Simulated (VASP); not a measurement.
# ZnCd2Te3 (P4/mmm) in VASP: single point with PBE

Aim: the single point of ZnCd2Te3 with PBE.

All numbers are computed with VASP 6.6.1; they aren't measurements. Logs are shortened: lines on timing, memory, paths and dates and some standing lists are left out, and cuts for length are marked.

## (1) The cell of the first run

The structure is tetragonal, space group P4/mmm (No. 123). The conventional cell has a = 5.786 Å, b = 5.786 Å, c = 8.799 Å, α = 90.00°, β = 90.00°, γ = 90.00°. Zn (site symmetry 4/mmm) has 8 Cd at 4.33 Å and 16 Te at 5.27 to 6.01 Å and 4 Zn at 5.79 Å within 6.1 Å. Cd (site symmetry 4mm) has 1 Cd at 2.85 Å and 1 Te at 2.97 Å within 3.8 Å. Within 3.8 Å of Te (site symmetry mmm) lie 2 Te at 2.89 Å. Te (site symmetry 4/mmm) has 4 Te at 2.89 Å and 2 Cd at 2.97 Å within 3.8 Å.

The cell was generated, and may not be a known phase.

## (2) Single point, PBE

Contents of INCAR:

```
PREC = Accurate
ENCUT = 500
EDIFF = 1E-6
ISMEAR = 0
SIGMA = 0.2
LREAL = F
LASPH = T
NELM = 120
ALGO = Normal
ISIF = 2
LWAVE = F
LCHARG = T
GGA = PE
LELF = T
LVHAR = T
NBANDS = 36
GGA_COMPAT = F
```

Contents of KPOINTS:

```
Automatic mesh
0
Gamma
  3 3 3
```

Contents of POSCAR:

```
ZnCd2Te3
1.0
    5.7856118716      0.0000000000      0.0000000000
    0.0000000000      5.7856118716      0.0000000000
    0.0000000000      0.0000000000      8.7985273410
Zn Cd Te
1 2 3
Direct
    0.0000000000      0.0000000000      0.0000000000
    0.5000000000      0.5000000000      0.1619096282
    0.5000000000      0.5000000000      0.8380903718
    0.0000000000      0.5000000000      0.5000000000
    0.5000000000      0.0000000000      0.5000000000
    0.5000000000      0.5000000000      0.5000000000
```

Potentials or basis: VASP PAW PBE potentials, release 64 (Zn, Cd, Te).

The run is started by

```console
> cat potpaw_PBE.64/Zn/POTCAR potpaw_PBE.64/Cd/POTCAR potpaw_PBE.64/Te/POTCAR > POTCAR
> mpirun -np 1 vasp_std > vasp.out
```

OUTCAR:

```text
PREC = Accurate
   ENCUT = 500
   EDIFF = 1E-6
   ISMEAR = 0
   LREAL = F
   LASPH = T
   NELM = 120
   ISIF = 2
   GGA = PE

 ion  position               nearest neighbor table
   1  0.000  0.000  0.000-
   2  0.500  0.500  0.162-   3 2.85   6 2.97
   3  0.500  0.500  0.838-   2 2.85   6 2.97
   4  0.000  0.500  0.500-   6 2.89   6 2.89
   5  0.500  0.000  0.500-   6 2.89   6 2.89
   6  0.500  0.500  0.500-   4 2.89   5 2.89   5 2.89   4 2.89   2 2.97   3 2.97

  LATTYP: Found a simple tetragonal cell.
 ALAT       =     5.7856118716
 C/A-ratio  =     1.5207600400

  Lattice vectors:

 A1 = (   5.7856118716,   0.0000000000,   0.0000000000)
 A2 = (   0.0000000000,   5.7856118716,   0.0000000000)
 A3 = (   0.0000000000,   0.0000000000,   8.7985273410)

Analysis of symmetry for initial positions (statically):
=====================================================================
 Subroutine PRICEL returns:
 Original cell was already a primitive cell.

 Routine SETGRP: Setting up the symmetry group for a
 simple tetragonal supercell.

 Subroutine GETGRP returns: Found 16 space group operations
 (whereof 16 operations were pure point group operations)
 out of a pool of 16 trial point group operations.

The static configuration has the point symmetry D_4h.

Analysis of symmetry for dynamics (positions and initial velocities):
=====================================================================
 Subroutine PRICEL returns:
 Original cell was already a primitive cell.

 Routine SETGRP: Setting up the symmetry group for a
 simple tetragonal supercell.

 Subroutine GETGRP returns: Found 16 space group operations
 (whereof 16 operations were pure point group operations)
 out of a pool of 16 trial point group operations.

The dynamic configuration has the point symmetry D_4h.

 Subroutine INISYM returns: Found 16 space group operations
 (whereof 16 operations are pure point group operations),
 and found     1 'primitive' translations

----------------------------------------------------------------------------------------

                                     Primitive cell

  volume of cell :     294.5158

  direct lattice vectors                    reciprocal lattice vectors
     5.785611872  0.000000000  0.000000000     0.172842566  0.000000000  0.000000000
     0.000000000  5.785611872  0.000000000     0.000000000  0.172842566  0.000000000
     0.000000000  0.000000000  8.798527341     0.000000000  0.000000000  0.113655384

  length of vectors
     5.785611872  5.785611872  8.798527341     0.172842566  0.172842566  0.113655384

  position of ions in fractional coordinates (direct lattice)
     0.000000000  0.000000000  0.000000000
     0.500000000  0.500000000  0.161909628
     0.500000000  0.500000000  0.838090372
     0.000000000  0.500000000  0.500000000
     0.500000000  0.000000000  0.500000000
     0.500000000  0.500000000  0.500000000

  ion indices of the primitive-cell ions
   primitive index   ion index
                 1           1
                 2           2
                 3           3
                 4           4
                 5           5
                 6           6

----------------------------------------------------------------------------------------

 KPOINTS: Automatic mesh

Automatic generation of k-mesh.
 Grid dimensions read from file:
 generate k-points for:    3    3    3

 Generating k-lattice:

  Cartesian coordinates                     Fractional coordinates (reciprocal lattice)
     0.057614189  0.000000000  0.000000000     0.333333333  0.000000000  0.000000000
     0.000000000  0.057614189  0.000000000     0.000000000  0.333333333  0.000000000
     0.000000000  0.000000000  0.037885128     0.000000000  0.000000000  0.333333333

  Length of vectors
     0.057614189  0.057614189  0.037885128

  Shift w.r.t. Gamma in fractional coordinates (k-lattice)
     0.000000000  0.000000000  0.000000000

 Subroutine IBZKPT returns following result:
 ===========================================

 Found      6 irreducible k-points:

 Following reciprocal coordinates:
            Coordinates               Weight
  0.000000  0.000000  0.000000      1.000000
  0.333333  0.000000  0.000000      4.000000
  0.333333  0.333333  0.000000      4.000000
  0.000000  0.000000  0.333333      2.000000
  0.333333  0.000000  0.333333      8.000000
  0.333333  0.333333  0.333333      8.000000
   k-points           NKPTS =      6   k-points in BZ     NKDIM =      6   number of bands    NBANDS=     36
   number of dos      NEDOS =    301   number of ions     NIONS =      6
   total plane-waves  NPLWV = 112896
   dimension x,y,z NGX =    42 NGY =   42 NGZ =   64
   dimension x,y,z NGXF=    84 NGYF=   84 NGZF=  128
   ions per type =               1   2   3
   NGX,Y,Z   is equivalent  to a cutoff of  12.07, 12.07, 12.09 a.u.
   NGXF,Y,Z  is equivalent  to a cutoff of  24.14, 24.14, 24.19 a.u.
 SYSTEM =  unknown system
   PREC   = accura    normal or accurate (medium, high low for compatibility)
   ISTART =      0    job   : 0-new  1-cont  2-samecut
   ICHARG =      2    charge: 1-file 2-atom 10-const
   ISPIN  =      1    spin polarized calculation?
   LNONCOLLINEAR =      F non collinear calculations
   LSORBIT =      F    spin-orbit coupling
   LASPH  =      T    aspherical Exc in radial PAW
   ENCUT  =  500.0 eV  36.75 Ry    6.06 a.u.  10.55 10.55 16.04*2*pi/ulx,y,z
   NELM   =    120;   NELMIN=  2; NELMDL= -5     # of ELM steps
   EDIFF  = 0.1E-05   stopping-criterion for ELM
   LREAL  =      F    real-space projection
   EDIFFG = 0.1E-04   stopping-criterion for IOM
   NSW    =      0    number of steps for IOM
   IBRION =     -1    ionic relax: 0-MD 1-quasi-New 2-CG
   NFREE  =      0    steps in history (QN), initial steepest desc. (CG)
   ISIF   =      2    stress and relaxation
   ISYM   =      2    0-nonsym 1-usesym 2-fastsym
   POTIM  = 0.5000    time-step for ionic-motion
   TEBEG  =    0.0;   TEEND  =   0.0 temperature during run
   PSTRESS=    0.0 pullay stress
   NELECT =      54.0000    total number of electrons
   NUPDOWN=      -1.0000    fix difference up-down
   EMIN   =  10.00;   EMAX   =-10.00  energy-range for DOS
   EFERMI =   0.00;   METHOD = LEGACY
   ISMEAR =     0;   SIGMA  =   0.20  broadening in eV -4-tet -1-fermi 0-gaus
   EFERMI_NEDOS =   21; number of points for ismear=-14 and -15
   IALGO  =     38    algorithm
   IMIX   =      4    mixing-type and parameters
     AMIX     =   0.40;   BMIX     =  1.00
     AMIX_MAG =   1.60;   BMIX_MAG =  1.00
  volume/ion in A,a.u.               =      49.09       331.25
  Fermi-wavevector in a.u.,A,eV,Ry     =   0.930043  1.757527 11.768778  0.864981
  Thomas-Fermi vector in A             =   2.056390
   LORBIT       =      0    0 simple, 1 ext, 2 COOP (PROOUT), +10 PAW based schemes
   GGA     = PE    functional components
   LHFCALC =     F    Hartree Fock is set to
   AEXX    =    0.0000 exact exchange contribution
   IVDW    =     0    specifies the selected vdW correction
   LEPSILON=     F    determine dielectric tensor
   LRPA    =     F    only Hartree local field effects (RPA)
 non-spin polarized calculation
 Gauss-broadening in eV      SIGMA  =   0.20
  energy-cutoff  :      500.00
  volume of cell :      294.52
 maximum number of plane-waves:      7525
 NGX is ok and might be reduce to    42

 number of electron      53.9999948 magnetization

 Free energy of the ion-electron system (eV)
  ---------------------------------------------------
  ext. energy  EPLUGINS =         0.00000000
  ---------------------------------------------------
  free energy    TOTEN  =        -9.09426894 eV

  energy without entropy =       -8.99475835  energy(sigma->0) =       -9.04451365

 E-fermi :   0.4076     XC(G=0):  -6.9624

 val. band max:        0.3688262237   @ k =   0.3333   0.3333   0.3333
 cond. band min:       0.5405177434   @ k =   0.0000   0.0000   0.3333
 fundamental gap:      0.1716915197
 Fermi energy:         0.4076169072

 k-point     1 :       0.0000    0.0000    0.0000
  band No.  band energies     occupation
      1     -12.8276      2.00000
      2      -9.5791      2.00000
      3      -8.5843      2.00000
      4      -8.0021      2.00000
      5      -8.0021      2.00000
      6      -7.8333      2.00000
[... 28 lines left out ...]
     35       4.7516      0.00000
     36       5.3059      0.00000

 k-point     2 :       0.3333    0.0000    0.0000
  band No.  band energies     occupation
      1     -12.6000      2.00000
      2     -10.0993      2.00000
      3      -8.9055      2.00000
      4      -8.0812      2.00000
      5      -8.0016      2.00000
      6      -7.9754      2.00000
[... 28 lines left out ...]
     35       4.3310      0.00000
     36       4.6152      0.00000

 k-point     3 :       0.3333    0.3333    0.0000
  band No.  band energies     occupation
      1     -12.3306      2.00000
      2     -10.1521      2.00000
      3      -9.8284      2.00000
      4      -8.1749      2.00000
      5      -7.9814      2.00000
      6      -7.9772      2.00000
[... 28 lines left out ...]
     35       4.6805      0.00000
     36       5.1642      0.00000

 k-point     4 :       0.0000    0.0000    0.3333
  band No.  band energies     occupation
      1     -12.8242      2.00000
      2      -9.5790      2.00000
      3      -8.4916      2.00000
      4      -8.1988      2.00000
      5      -7.9894      2.00000
      6      -7.9894      2.00000
[... 28 lines left out ...]
     35       5.1488      0.00000
     36       5.3105      0.00000

 k-point     5 :       0.3333    0.0000    0.3333
  band No.  band energies     occupation
      1     -12.5960      2.00000
      2     -10.0985      2.00000
      3      -8.8626      2.00000
      4      -8.3065      2.00000
      5      -7.9892      2.00000
      6      -7.9858      2.00000
[... 28 lines left out ...]
     35       4.8823      0.00000
     36       5.3031      0.00000

 k-point     6 :       0.3333    0.3333    0.3333
  band No.  band energies     occupation
      1     -12.3253      2.00000
      2     -10.1517      2.00000
      3      -9.8214      2.00000
      4      -8.3280      2.00000
      5      -7.9858      2.00000
      6      -7.9854      2.00000
[... 28 lines left out ...]
     35       4.9390      0.00000
     36       5.1053      0.00000

------------------------ aborting loop because EDIFF is reached ----------------------------------------

  FORCE on cell =-STRESS in cart. coord.  units (eV):
  Direction    XX          YY          ZZ          XY          YZ          ZX
  --------------------------------------------------------------------------------------
  -------------------------------------------------------------------------------------
  Total       -0.1674057     -0.1674057     -0.0439347      0.0000000      0.0000000     -0.0000000
  in kB       -0.9106935     -0.9106935     -0.2390066      0.0000000      0.0000000     -0.0000000
  external PRESSURE =      -0.6867979 kB  Pullay stress =       0.0000000 kB

 VOLUME and BASIS-vectors are now :
 -----------------------------------------------------------------------------
  energy-cutoff  :      500.00
  volume of cell :      294.52
      direct lattice vectors                 reciprocal lattice vectors
     5.785611872  0.000000000  0.000000000     0.172842566  0.000000000  0.000000000
     0.000000000  5.785611872  0.000000000     0.000000000  0.172842566  0.000000000
     0.000000000  0.000000000  8.798527341     0.000000000  0.000000000  0.113655384

 POSITION                                       TOTAL-FORCE (eV/Angst)
 -----------------------------------------------------------------------------------
      0.00000      0.00000      0.00000        -0.000000     -0.000000      0.000000
      2.89281      2.89281      1.42457         0.000000      0.000000     -0.071693
      2.89281      2.89281      7.37396        -0.000000     -0.000000      0.071693
      0.00000      2.89281      4.39926        -0.000000     -0.000000      0.000000
      2.89281      0.00000      4.39926        -0.000000     -0.000000      0.000000
      2.89281      2.89281      4.39926        -0.000000     -0.000000      0.000000
 -----------------------------------------------------------------------------------
    total drift:                                0.000000     -0.000000      0.000000

  FREE ENERGIE OF THE ION-ELECTRON SYSTEM (eV)
  ---------------------------------------------------
  free  energy   TOTEN  =        -9.0942689406 eV

  energy  without entropy=       -8.9947583496  energy(sigma->0) =       -9.04451365
```

It took 3.4 min on 1 thread of Intel Xeon 8481C, shared host; peak memory 0.36 GiB.

What came out:

```yaml
Free_energy: -9.0943 eV
Pressure: -0.1 GPa
Largest_force: 0.072 eV/Å
Band_gap_on_the_k_mesh: zero (bands 27 and 28 overlap by 0.23 eV)
```

Forces on the atoms (eV/Å):
```
Zn   0.000  0.000  0.000
Cd   0.000  0.000 -0.072
Cd   0.000  0.000  0.072
Te   0.000  0.000  0.000
Te   0.000  0.000  0.000
Te   0.000  0.000  0.000
```

Caveat: the k points lie up to 0.36 Å⁻¹ apart; semilocal functionals underestimate gaps, and a narrow one can read as zero; spin-orbit coupling is left out, which moves the levels of the heavy elements.

The gap in the log of VASP goes by the Fermi energy; the results here count the filled bands.